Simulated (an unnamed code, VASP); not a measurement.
# Al3Pt2 in VASP and in the unnamed code

The input INCAR:

```
SYSTEM = Al3Pt2
PREC     = Accurate       ! precision mode
ENCUT    = 500            ! plane-wave cutoff, eV
EDIFF    = 1E-6           ! SCF threshold, eV
ISMEAR   = 0              ! smearing method
SIGMA    = 0.15           ! smearing width, eV
LREAL    = .FALSE.        ! projectors in reciprocal space
LASPH    = .TRUE.         ! aspherical terms in the spheres
NELM     = 120            ! most SCF steps
ALGO     = Normal         ! electronic algorithm
ISIF     = 2              ! what is computed and relaxed
LWAVE    = .FALSE.        ! write WAVECAR
LCHARG   = .FALSE.        ! write CHGCAR
GGA      = PS             ! functional
NBANDS   = 22             ! bands
GGA_COMPAT= .FALSE.
```

File KPOINTS:

```
Automatic mesh
0
G
  12 12 8
  0 0 0
```

The input POSCAR:

```
Al3Pt2
1.0
    4.1571460528      0.0000000000      0.0000000000
   -2.0785730264      3.6001940890      0.0000000000
    0.0000000000      0.0000000000      5.3001583573
Al Pt
3 2
Direct
   -0.0136714379     -0.0273428758      0.0000000000
    0.3353279876      0.6706559752      0.6465371122
    0.6686613210      0.3373226419      0.3534628878
    0.3340028878      0.6680057757      0.1644702453
    0.6673362212      0.3346724424      0.8355297547
```

Input for the unnamed code:

```yaml
crystal:
  lattice:
    - [4.1571460528, 0.0, 0.0]
    - [-2.0785730264, 3.600194089, 0.0]
    - [0.0, 0.0, 5.3001583573]
  atoms:
    - { symbol: Al, position: [-0.0136714379, -0.0273428758, 0.0] }
    - { symbol: Al, position: [0.3353279876, 0.6706559752, 0.6465371122] }
    - { symbol: Al, position: [0.668661321, 0.3373226419, 0.3534628878] }
    - { symbol: Pt, position: [0.3340028878, 0.6680057757, 0.1644702453] }
    - { symbol: Pt, position: [0.6673362212, 0.3346724424, 0.8355297547] }
basis:
  ecutwfc: 420
kpoints:
  mp_grid: { grid: [12, 12, 8] }
hamiltonian:
  xc: pbesol
scf:
  occupations: { method: gaussian, width: 0.15 }
output:
  forces: true
  stress: true
  eigenvalues: true
```

Change from the starting cell: mode 14 frozen in at -0.100 Å, strain +e along z and -e/2 along x and y +0.0233.

Alike in both runs: task single point; functional PBEsol; k mesh 12 × 12 × 8; occupations gaussian, width 0.15 eV; no spin polarisation.

|  | VASP | unnamed code |
| --- | --- | --- |
| version | VASP 6.6.1 | unnamed code |
| potentials or method | VASP PAW PBE potentials, release 64 (Al, Pt) | scalar-relativistic, plane waves, PAW |
| plane-wave cutoff (eV) | 500 | 420 |
| valence electrons in the cell | 29 | 45 |

```tsv
	VASP	unnamed code	unnamed code less VASP
gap on the k mesh at the Fermi level (eV)	none	none	-
pressure (GPa)	0.4	0.4	+0.08
traceless stress, the component that is largest in VASP (GPa)	-4.55	-4.52	+0.025
rms of the force components (eV/Å)	0.377	0.373	-0.0035
```

VASP's potentials were made for PBE, not for PBEsol. Atom by atom the forces differ by 0.004 eV/Å (rms over components). A gap of «none» marks a metal or a gap that the smearing closes. With one functional, cell and mesh, what is left measures potentials, basis and numerics. VASP's potentials hold 29 valence electrons a cell and the unnamed code's 45, so a difference there can come from the potentials and not from the codes.

Neither program's run includes spin-orbit coupling.

How long it took:

|  | VASP | unnamed code |
| --- | --- | --- |
| wall time | not given | 15 s |
| run on | 1 core | 4 threads |
| processor | virtual AMD Turin | Arm Neoverse V2 |
| launch command | `mpirun -np 1 vasp_std > vasp.out` | `dft run input.yaml --threads 4 --pin off --max-ram 8192MiB --backend cpu --events-out ev --progress --plain --runs-dir out` |

Each run was timed once on a host shared with other jobs, which can slow it. A run may also have computed things that aren't shown. The unnamed code was a development build.
